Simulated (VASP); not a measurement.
# LiLaCdAs2 (P3m1) in VASP: single point with PBE

Aim: the single point of LiLaCdAs2 with PBE.

Everything below comes from runs of VASP 6.6.1. Logs are shortened: lines on timing, memory, paths and dates and some standing lists are left out, and cuts for length are marked.

## Step 1: The cell of the first run

It takes space group P3m1 (No. 156, trigonal). Conventional cell: a = 4.433 Å, b = 4.433 Å, c = 7.137 Å, α = 90.00°, β = 90.00°, γ = 120.00°. Within 3.7 Å of Li (site symmetry 3m) lie 4 As at 2.72 to 2.79 Å and 3 Cd at 3.12 Å and 3 La at 3.62 Å. Within 4.0 Å of La (site symmetry 3m) lie 6 As at 3.05 to 3.12 Å and 3 Li at 3.62 Å and 3 Cd at 3.79 Å. Cd (site symmetry 3m) has 4 As at 2.69 to 2.75 Å and 3 Li at 3.12 Å within 3.6 Å. As (site symmetry 3m) has 1 Cd at 2.69 Å and 3 Li at 2.72 Å and 3 La at 3.05 Å within 3.6 Å. Within 3.6 Å of As (site symmetry 3m) lie 3 Cd at 2.75 Å and 1 Li at 2.79 Å and 3 La at 3.12 Å.

The cell was generated, and may not be a known phase.

## Step 2: Single point, PBE

File INCAR:

```
SYSTEM = LiLaCdAs2
PREC = Accurate ; ENCUT = 750
EDIFF = 1E-6 ; ISMEAR = 0
SIGMA = 0.2 ; LREAL = .False.
LASPH = .True. ; NELM = 200
ALGO = Normal ; ISIF = 2
LWAVE = .False. ; LCHARG = .False.
GGA = PE ; NBANDS = 26
GGA_COMPAT = .False. ; LMAXMIX = 6
```

File KPOINTS:

```
regular mesh
0
Gamma
  4 4 3
  0 0 0
```

File POSCAR:

```
LiLaCdAs2
1.0
    4.4328240665     -0.0000000030      0.0000000000
   -2.2164120307      3.8389382536      0.0000000000
    0.0000000000      0.0000000000      7.1370907929
Li La Cd As
1 1 1 2
Direct
    0.6666666667      0.3333333333      0.6306906344
    0.3333333333      0.6666666667     -0.0101315638
    0.0000000000      0.0000000000      0.3811032903
    0.0000000000      0.0000000000      0.7585083686
    0.6666666667      0.3333333333      0.2398303006
```

Potentials or basis: VASP PAW PBE potentials, release 64 (Li_sv, La, Cd, As).

Launch:

```
cat potpaw_PBE.64/Li_sv/POTCAR potpaw_PBE.64/La/POTCAR potpaw_PBE.64/Cd/POTCAR potpaw_PBE.64/As/POTCAR > POTCAR
mpirun -np 1 vasp_std > vasp.out
```

OUTCAR:

```text
SYSTEM = LiLaCdAs2
   PREC = Accurate
   ENCUT = 750
   EDIFF = 1E-6
   ISMEAR = 0
   LREAL = .False.
   LASPH = .True.
   NELM = 200
   ISIF = 2
   GGA = PE

 ion  position               nearest neighbor table
   1  0.667  0.333  0.631-   4 2.72   4 2.72   4 2.72   3 3.12   3 3.12   3 3.12
   2  0.333  0.667  0.990-   4 3.05   4 3.05   4 3.05   5 3.12   5 3.12   5 3.12
   3  0.000  0.000  0.381-   4 2.69   5 2.75   5 2.75   5 2.75   1 3.12   1 3.12   1 3.12
   4  0.000  0.000  0.759-   3 2.69   1 2.72   1 2.72   1 2.72   2 3.05   2 3.05   2 3.05
   5  0.667  0.333  0.240-   3 2.75   3 2.75   3 2.75   2 3.12   2 3.12   2 3.12

  LATTYP: Found a hexagonal cell.
 ALAT       =     4.4328240665
 C/A-ratio  =     1.6100550543

  Lattice vectors:

 A1 = (   4.4328240665,  -0.0000000030,   0.0000000000)
 A2 = (  -2.2164120307,   3.8389382536,   0.0000000000)
 A3 = (   0.0000000000,   0.0000000000,   7.1370907929)

Analysis of symmetry for initial positions (statically):
=====================================================================
 Subroutine PRICEL returns:
 Original cell was already a primitive cell.

 Routine SETGRP: Setting up the symmetry group for a
 hexagonal supercell.

 Subroutine GETGRP returns: Found  6 space group operations
 (whereof  6 operations were pure point group operations)
 out of a pool of 24 trial point group operations.

The static configuration has the point symmetry C_3v.

Analysis of symmetry for dynamics (positions and initial velocities):
=====================================================================
 Subroutine PRICEL returns:
 Original cell was already a primitive cell.

 Routine SETGRP: Setting up the symmetry group for a
 hexagonal supercell.

 Subroutine GETGRP returns: Found  6 space group operations
 (whereof  6 operations were pure point group operations)
 out of a pool of 24 trial point group operations.

The dynamic configuration has the point symmetry C_3v.

 Subroutine INISYM returns: Found  6 space group operations
 (whereof  6 operations are pure point group operations),
 and found     1 'primitive' translations

----------------------------------------------------------------------------------------

                                     Primitive cell

[... 78 lines left out ...]
   ENCUT  =  750.0 eV  55.12 Ry    7.42 a.u.   9.90  9.90 15.94*2*pi/ulx,y,z
   NELM   =    200;   NELMIN=  2; NELMDL= -5     # of ELM steps
   EDIFF  = 0.1E-05   stopping-criterion for ELM
   LREAL  =      F    real-space projection
   EDIFFG = 0.1E-04   stopping-criterion for IOM
   NSW    =      0    number of steps for IOM
   IBRION =     -1    ionic relax: 0-MD 1-quasi-New 2-CG
   NFREE  =      0    steps in history (QN), initial steepest desc. (CG)
   ISIF   =      2    stress and relaxation
   ISYM   =      2    0-nonsym 1-usesym 2-fastsym
   POTIM  = 0.5000    time-step for ionic-motion
   TEBEG  =    0.0;   TEEND  =   0.0 temperature during run
   PSTRESS=    0.0 pullay stress
   NELECT =      36.0000    total number of electrons
   NUPDOWN=      -1.0000    fix difference up-down
   EMIN   =  10.00;   EMAX   =-10.00  energy-range for DOS
   EFERMI =   0.00;   METHOD = LEGACY
   ISMEAR =     0;   SIGMA  =   0.20  broadening in eV -4-tet -1-fermi 0-gaus
   EFERMI_NEDOS =   21; number of points for ismear=-14 and -15
   IALGO  =     38    algorithm
   IMIX   =      4    mixing-type and parameters
     AMIX     =   0.40;   BMIX     =  1.00
     AMIX_MAG =   1.60;   BMIX_MAG =  1.00
  volume/ion in A,a.u.               =      24.29       163.92
  Fermi-wavevector in a.u.,A,eV,Ry     =   1.091536  2.062704 16.210672  1.191451
  Thomas-Fermi vector in A             =   2.227783
   LORBIT       =      0    0 simple, 1 ext, 2 COOP (PROOUT), +10 PAW based schemes
   GGA     = PE    functional components
   LHFCALC =     F    Hartree Fock is set to
   AEXX    =    0.0000 exact exchange contribution
   IVDW    =     0    specifies the selected vdW correction
   LEPSILON=     F    determine dielectric tensor
   LRPA    =     F    only Hartree local field effects (RPA)
 non-spin polarized calculation
 Gauss-broadening in eV      SIGMA  =   0.20
  energy-cutoff  :      750.00
  volume of cell :      121.45
 maximum number of plane-waves:      5696
 NGX is ok and might be reduce to    40

 number of electron      36.0000004 magnetization

 Free energy of the ion-electron system (eV)
  ---------------------------------------------------
  ext. energy  EPLUGINS =         0.00000000
  ---------------------------------------------------
  free energy    TOTEN  =       -21.45271160 eV

  energy without entropy =      -21.45266516  energy(sigma->0) =      -21.45268838

 E-fermi :   4.6284     XC(G=0):  -9.4200

 val. band max:        4.1666614466   @ k =   0.0000   0.0000   0.0000
 cond. band min:       5.0780126283   @ k =   0.0000   0.0000   0.0000
 fundamental gap:      0.9113511817
 Fermi energy:         4.6283716081

 k-point     1 :       0.0000    0.0000    0.0000
  band No.  band energies     occupation
      1     -41.4940      2.00000
      2     -28.2423      2.00000
      3     -12.1678      2.00000
      4     -11.8674      2.00000
      5     -11.8674      2.00000
      6      -6.5418      2.00000
[... 250 lines left out ...]
     25       6.6861      0.00000
     26       6.8760      0.00000

------------------------ aborting loop because EDIFF is reached ----------------------------------------

  FORCE on cell =-STRESS in cart. coord.  units (eV):
  Direction    XX          YY          ZZ          XY          YZ          ZX
  --------------------------------------------------------------------------------------
  -------------------------------------------------------------------------------------
  Total        0.0751444      0.0751444      0.1024839     -0.0000000      0.0000000     -0.0000000
  in kB        0.9912761      0.9912761      1.3519272     -0.0000000      0.0000000     -0.0000000
  external PRESSURE =       1.1114931 kB  Pullay stress =       0.0000000 kB

 VOLUME and BASIS-vectors are now :
 -----------------------------------------------------------------------------
  energy-cutoff  :      750.00
  volume of cell :      121.45
      direct lattice vectors                 reciprocal lattice vectors
     4.432824067 -0.000000003  0.000000000     0.225589824  0.130244345  0.000000000
    -2.216412031  3.838938254  0.000000000     0.000000000  0.260488691  0.000000000
     0.000000000  0.000000000  7.137090793     0.000000000  0.000000000  0.140113112

 POSITION                                       TOTAL-FORCE (eV/Angst)
 -----------------------------------------------------------------------------------
      2.21641      1.27965      4.50130         0.000000      0.000000      0.046097
      0.00000      2.55929      7.06478        -0.000000     -0.000000      0.021735
      0.00000      0.00000      2.71997         0.000000      0.000000      0.066012
      0.00000      0.00000      5.41354         0.000000      0.000000     -0.035496
      2.21641      1.27965      1.71169         0.000000      0.000000     -0.098348
 -----------------------------------------------------------------------------------
    total drift:                               -0.000000     -0.000000     -0.000258

  FREE ENERGIE OF THE ION-ELECTRON SYSTEM (eV)
  ---------------------------------------------------
  free  energy   TOTEN  =       -21.4527115968 eV

  energy  without entropy=      -21.4526651574  energy(sigma->0) =      -21.45268838
```

OSZICAR:

```text
N       E                     dE             d eps       ncg     rms          rms(c)
DAV:   1     0.370519155682E+03    0.37052E+03   -0.17936E+04   468   0.218E+03
DAV:   2     0.499886814347E+02   -0.32053E+03   -0.28973E+03   526   0.376E+02
DAV:   3    -0.152590451584E+02   -0.65248E+02   -0.61438E+02   652   0.164E+02
DAV:   4    -0.221316774095E+02   -0.68726E+01   -0.68039E+01   814   0.480E+01
DAV:   5    -0.226143823972E+02   -0.48270E+00   -0.48216E+00   750   0.104E+01    0.591E+00
DAV:   6    -0.215151174210E+02    0.10993E+01   -0.40497E+00   790   0.148E+01    0.518E+00
DAV:   7    -0.214476201455E+02    0.67497E-01   -0.12327E+00   688   0.622E+00    0.252E+00
DAV:   8    -0.214519867190E+02   -0.43666E-02   -0.12443E-01   784   0.278E+00    0.683E-01
DAV:   9    -0.214521115990E+02   -0.12488E-03   -0.22614E-02   720   0.124E+00    0.167E-01
DAV:  10    -0.214525653232E+02   -0.45372E-03   -0.37443E-03   768   0.427E-01    0.108E-01
DAV:  11    -0.214526739081E+02   -0.10858E-03   -0.69259E-04   656   0.177E-01    0.309E-02
DAV:  12    -0.214527092036E+02   -0.35296E-04   -0.11325E-04   696   0.754E-02    0.171E-02
DAV:  13    -0.214527108039E+02   -0.16003E-05   -0.25773E-05   704   0.289E-02    0.546E-03
DAV:  14    -0.214527115968E+02   -0.79292E-06   -0.26685E-06   616   0.111E-02
   1 F= -.21452712E+02 E0= -.21452688E+02  d E =-.464394E-04
```

stdout:

```text
POSCAR found type information on POSCAR LiLaCdAs
 POSCAR found :  4 types and       5 ions
 scaLAPACK will be used
 LDA part: xc-table for (Slater+PW92), standard interpolation
 POSCAR, INCAR and KPOINTS ok, starting setup
 FFT: planning ... GRIDC
 FFT: planning ... GRID_SOFT
 FFT: planning ... GRID
 WAVECAR not read
 entering main loop
```

It took 60 s on 1 thread of Intel Xeon 8481C, shared host; peak memory 0.36 GiB.

Results:

```yaml
Free_energy: -21.4527 eV
Pressure: 0.1 GPa
Largest_force: 0.098 eV/Å
Band_gap_on_the_k_mesh: 0.91 eV
```

Forces in eV/Å, atoms in the order of the input:
```
Li   0.000  0.000  0.046
La   0.000  0.000  0.022
Cd   0.000  0.000  0.066
As   0.000  0.000 -0.035
As   0.000  0.000 -0.098
```

Caveat: spin-orbit coupling is left out, which moves the levels of the heavy elements.
